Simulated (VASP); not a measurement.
# SmBiH3 (P-6m2) in VASP: single point with PBE

Aim: the single point of SmBiH3 with PBE.

Program: VASP 6.6.1. These are calculated values, not measurements. Logs are shortened: lines on timing, memory, paths and dates and some standing lists are left out, and cuts for length are marked.

**1. The cell of the first run**

It takes space group P-6m2 (No. 187, hexagonal). The conventional cell has a = 5.435 Å, b = 5.435 Å, c = 3.358 Å, α = 90.00°, β = 90.00°, γ = 120.00°. Within 3.0 Å of Sm (site symmetry -6m2) lie 6 H at 2.24 Å. Bi (site symmetry -6m2) has 6 H at 2.72 Å and 2 Bi at 3.36 Å and 6 Sm at 3.56 Å within 3.6 Å. Within 3.0 Å of H (site symmetry mm2) lie 2 Sm at 2.24 Å and 4 H at 2.58 to 2.85 Å and 2 Bi at 2.72 Å.

The cell was generated, and may not be a known phase.

**2. Single point, PBE**

File INCAR:

```
ALGO = All ; EDIFF = 1E-6
ENCUT = 690 ; GGA = PE
GGA_COMPAT = False ; ISEARCH = 1
ISIF = 2 ; ISMEAR = 0
KPAR = 4 ; LASPH = True
LCHARG = False ; LMAXMIX = 6
LREAL = False ; LWAVE = False
NBANDS = 25 ; NELM = 300
PREC = Accurate ; SIGMA = 0.1
```

File KPOINTS:

```
k-points
0
Gamma
  12 12 12
```

File POSCAR:

```
SmBiH3
1.0
    5.4353458291      0.0000000000      0.0000000000
   -2.7176729146      4.7071475663      0.0000000000
    0.0000000000      0.0000000000      3.3579527043
Sm Bi H
1 1 3
Direct
    0.6666666667      0.3333333333      0.5000000000
    0.0000000000      0.0000000000      0.0000000000
    0.5083928076      0.4916071924      0.0000000000
    0.5083928076      0.0167856152      0.0000000000
    0.9832143848      0.4916071924      0.0000000000
```

Potentials or basis: VASP PAW PBE potentials, release 64 (Sm, Bi_d, H).

Run with:

```console
$ cat potpaw_PBE.64/Sm/POTCAR potpaw_PBE.64/Bi_d/POTCAR potpaw_PBE.64/H/POTCAR > POTCAR
$ mpirun -np 4 vasp_std > vasp.out
```

OUTCAR:

```text
EDIFF = 1E-6
   ENCUT = 690
   GGA = PE
   ISIF = 2
   ISMEAR = 0
   LASPH = True
   LREAL = False
   NELM = 300
   PREC = Accurate

 ion  position               nearest neighbor table
   1  0.667  0.333  0.500-   2 3.56   2 3.56   2 3.56   2 3.56   2 3.56   2 3.56
   2  0.000  0.000  0.000-   1 3.56   1 3.56   1 3.56   1 3.56   1 3.56   1 3.56
   3  0.508  0.492  0.000-
   4  0.508  0.017  0.000-
   5  0.983  0.492  0.000-

  LATTYP: Found a hexagonal cell.
 ALAT       =     5.4353458291
 C/A-ratio  =     0.6177992735

  Lattice vectors:

 A1 = (   5.4353458291,   0.0000000000,   0.0000000000)
 A2 = (  -2.7176729146,   4.7071475663,   0.0000000000)
 A3 = (   0.0000000000,   0.0000000000,   3.3579527043)

Analysis of symmetry for initial positions (statically):
=====================================================================
 Subroutine PRICEL returns:
 Original cell was already a primitive cell.

 Routine SETGRP: Setting up the symmetry group for a
 hexagonal supercell.

 Subroutine GETGRP returns: Found 12 space group operations
 (whereof 12 operations were pure point group operations)
 out of a pool of 24 trial point group operations.

The static configuration has the point symmetry D_3h.

Analysis of symmetry for dynamics (positions and initial velocities):
=====================================================================
 Subroutine PRICEL returns:
 Original cell was already a primitive cell.

 Routine SETGRP: Setting up the symmetry group for a
 hexagonal supercell.

 Subroutine GETGRP returns: Found 12 space group operations
 (whereof 12 operations were pure point group operations)
 out of a pool of 24 trial point group operations.

The dynamic configuration has the point symmetry D_3h.

 Subroutine INISYM returns: Found 12 space group operations
 (whereof 12 operations are pure point group operations),
 and found     1 'primitive' translations

----------------------------------------------------------------------------------------

                                     Primitive cell

  volume of cell :      85.9131

  direct lattice vectors                    reciprocal lattice vectors
     5.435345829  0.000000000  0.000000000     0.183980934  0.106221442  0.000000000
    -2.717672915  4.707147566  0.000000000     0.000000000  0.212442883  0.000000000
[... 91 lines left out ...]
   EDIFF  = 0.1E-05   stopping-criterion for ELM
   LREAL  =      F    real-space projection
   EDIFFG = 0.1E-04   stopping-criterion for IOM
   NSW    =      0    number of steps for IOM
   IBRION =     -1    ionic relax: 0-MD 1-quasi-New 2-CG
   NFREE  =      0    steps in history (QN), initial steepest desc. (CG)
   ISIF   =      2    stress and relaxation
   ISYM   =      2    0-nonsym 1-usesym 2-fastsym
   POTIM  = 0.5000    time-step for ionic-motion
   TEBEG  =    0.0;   TEEND  =   0.0 temperature during run
   PSTRESS=    0.0 pullay stress
   NELECT =      34.0000    total number of electrons
   NUPDOWN=      -1.0000    fix difference up-down
   EMIN   =  10.00;   EMAX   =-10.00  energy-range for DOS
   EFERMI =   0.00;   METHOD = LEGACY
   ISMEAR =     0;   SIGMA  =   0.10  broadening in eV -4-tet -1-fermi 0-gaus
   EFERMI_NEDOS =   21; number of points for ismear=-14 and -15
   IALGO  =     58    algorithm
   IMIX   =      4    mixing-type and parameters
     AMIX     =   0.40;   BMIX     =  1.00
     AMIX_MAG =   1.60;   BMIX_MAG =  1.00
  volume/ion in A,a.u.               =      17.18       115.95
  Fermi-wavevector in a.u.,A,eV,Ry     =   1.201936  2.271329 19.655653  1.444650
  Thomas-Fermi vector in A             =   2.337731
   LORBIT       =      0    0 simple, 1 ext, 2 COOP (PROOUT), +10 PAW based schemes
   GGA     = PE    functional components
   LHFCALC =     F    Hartree Fock is set to
   AEXX    =    0.0000 exact exchange contribution
   IVDW    =     0    specifies the selected vdW correction
   LEPSILON=     F    determine dielectric tensor
   LRPA    =     F    only Hartree local field effects (RPA)
 non-spin polarized calculation
 Gauss-broadening in eV      SIGMA  =   0.10
  energy-cutoff  :      690.00
  volume of cell :       85.91
 maximum number of plane-waves:      3567
 NGX is ok and might be reduce to    48

 number of electron      34.0000007 magnetization

 Free energy of the ion-electron system (eV)
  ---------------------------------------------------
  ext. energy  EPLUGINS =         0.00000000
  ---------------------------------------------------
  free energy    TOTEN  =       -18.89485198 eV

  energy without entropy =      -18.77191794  energy(sigma->0) =      -18.83338496

 E-fermi :   3.2584     XC(G=0):  -9.1751

 val. band max:        3.2531918278   @ k =   0.0833   0.0000   0.1667
 cond. band min:       3.2575704539   @ k =   0.2500   0.2500   0.0833
 fundamental gap:      0.0043786262
 Fermi energy:         3.2584314635

 k-point     1 :       0.0000    0.0000    0.0000
  band No.  band energies     occupation
      1     -36.0658      2.00000
      2     -19.5957      2.00000
      3     -19.4977      2.00000
      4     -19.4977      2.00000
      5     -19.4644      2.00000
      6     -19.4644      2.00000
[... 661 lines left out ...]
     24       6.3342      0.00000
     25       8.1191      0.00000

 [... further k-points ...]

------------------------ aborting loop because EDIFF is reached ----------------------------------------

  FORCE on cell =-STRESS in cart. coord.  units (eV):
  Direction    XX          YY          ZZ          XY          YZ          ZX
  --------------------------------------------------------------------------------------
  -------------------------------------------------------------------------------------
  Total       -1.3950829     -1.3950829     -0.5488411      0.0000000      0.0000000      0.0000000
  in kB      -26.0166293    -26.0166293    -10.2352312      0.0000000      0.0000000      0.0000000
  external PRESSURE =     -20.7561633 kB  Pullay stress =       0.0000000 kB

 VOLUME and BASIS-vectors are now :
 -----------------------------------------------------------------------------
  energy-cutoff  :      690.00
  volume of cell :       85.91
      direct lattice vectors                 reciprocal lattice vectors
     5.435345829  0.000000000  0.000000000     0.183980934  0.106221442  0.000000000
    -2.717672915  4.707147566  0.000000000     0.000000000  0.212442883  0.000000000
     0.000000000  0.000000000  3.357952704     0.000000000  0.000000000  0.297800502

 POSITION                                       TOTAL-FORCE (eV/Angst)
 -----------------------------------------------------------------------------------
      2.71767      1.56905      1.67898        -0.000000     -0.000000      0.000000
      0.00000      0.00000      0.00000        -0.000000     -0.000000      0.000000
      1.42726      2.31407      0.00000         0.131693     -0.076033     -0.000000
      2.71767      0.07901      0.00000        -0.000000      0.152066      0.000000
      4.00808      2.31407      0.00000        -0.131693     -0.076033     -0.000000
 -----------------------------------------------------------------------------------
    total drift:                               -0.000001      0.000000      0.000000

  FREE ENERGIE OF THE ION-ELECTRON SYSTEM (eV)
  ---------------------------------------------------
  free  energy   TOTEN  =       -18.8948519828 eV

  energy  without entropy=      -18.7719110212  energy(sigma->0) =      -18.83338150
```

stdout:

```text
POSCAR found type information on POSCAR SmBiH
 POSCAR found :  3 types and       5 ions
 scaLAPACK will be used
 LDA part: xc-table for (Slater+PW92), standard interpolation
 POSCAR, INCAR and KPOINTS ok, starting setup
 FFT: planning ... GRIDC
[... 98 lines left out ...]
 gam= 0.278 trial= 0.389  step=  1.0903 mean=  0.3895
 gam= 0.839 g(H,U,f)=  0.771E-05 0.275E-05 0.143E-05 ort(H,U,f) = 0.196E-05-0.100E-05-0.516E-06
 gam= 0.839 trial= 0.460  step=  0.5938 mean=  0.4596
 gam= 2.431 g(H,U,f)=  0.780E-05 0.170E-04 0.411E-05 ort(H,U,f) = 0.575E-05-0.426E-05-0.185E-05
 gam= 2.431 trial= 0.473  step=  0.2253 mean=  0.4730
 gam= 0.911 g(H,U,f)=  0.719E-05 0.140E-04 0.520E-05 ort(H,U,f) = 0.922E-05-0.677E-05-0.140E-05
 gam= 0.911 trial= 0.448  step=  0.2888 mean=  0.4482
 gam= 0.438 g(H,U,f)=
```

Wall time 5.8 min (4 MPI ranks of Intel Xeon Platinum 8488C (Sapphire Rapids), shared host); peak memory 1 GiB.

What came out:

- Free energy: -18.8949 eV
- Pressure: -2.1 GPa
- Largest force: 0.152 eV/Å
- Band gap on the k mesh: zero (bands 17 and 18 overlap by 0.07 eV)

Forces on the atoms (eV/Å):
```
Sm   0.000  0.000  0.000
Bi   0.000  0.000  0.000
H    0.132 -0.076  0.000
H    0.000  0.152  0.000
H   -0.132 -0.076  0.000
```

Stress tensor (GPa, compression positive):
```
-2.60  0.00  0.00
 0.00 -2.60  0.00
 0.00  0.00 -1.02
```

Levels at points of the mesh, in eV from the Fermi level:
| k point | band 15 | band 16 | band 17 | band 18 | band 19 | band 20 |
| --- | --- | --- | --- | --- | --- | --- |
| (0.00, 0.00, 0.00) | -1.59 | -0.05 | 0.02 | 0.02 | 0.02 | 0.24 |
| (0.50, 0.00, 0.00) | -0.21 | 0.01 | 0.02 | 0.02 | 0.04 | 0.25 |
| (0.00, 0.00, 0.50) | -0.71 | -0.71 | -0.16 | -0.05 | 0.25 | 0.26 |
| (0.50, 0.00, 0.50) | -0.26 | -0.16 | -0.06 | 0.04 | 0.23 | 0.26 |

Caveat: spin-orbit coupling is left out, which moves the levels of the heavy elements; semilocal functionals describe open f shells poorly, which spoils levels, moments and volumes.
